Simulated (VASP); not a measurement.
A run of VASP 6.6.1 is set up as follows.

Contents of INCAR:

```
PREC = Accurate ; ENCUT = 520
EDIFF = 1E-6 ; ISMEAR = -1
SIGMA = 0.05 ; LREAL = F
LASPH = T ; NELM = 150
ALGO = Normal ; ISIF = 2
LWAVE = F ; LCHARG = F
ISPIN = 2 ; MAGMOM = 1 1
LORBIT = 11 ; GGA = PE
NBANDS = 17
```

Contents of KPOINTS:

```
Automatic mesh
0
Gamma
  10 10 8
```

The input POSCAR:

```
O
1.0
    2.8030646531     -1.6342339543      0.0000000000
    2.8030646531      1.6342339543      0.0000000000
   -2.3538989615      0.0000000000      3.5852238286
O
2
Direct
    0.0254538300      0.0254538300      0.1555740200
    0.9745461700      0.9745461700      0.8444259800
```

Potentials or basis: VASP PAW PBE potentials, release 64 (O).

Command:

```sh
$ cat potpaw_PBE.64/O/POTCAR > POTCAR
$ mpirun -np 1 vasp_std > vasp.out
```

(1) What does it give for the site moments?

(2) Predict the largest force.

Answers

(1) O +0.81 μB.

(2) 2.477 eV/Å.

Caveat: the standard files for N, O and F lose accuracy on very short bonds; forces of over 1 eV/Å act on the atoms, so gaps and moduli don't describe the material at rest.

Cost: the PBE single point behind this (2 atoms in its input) took 2 min (wall time) on one MPI rank of Intel Xeon Platinum 8488C (Sapphire Rapids). The host was shared with other jobs, which can slow a run.
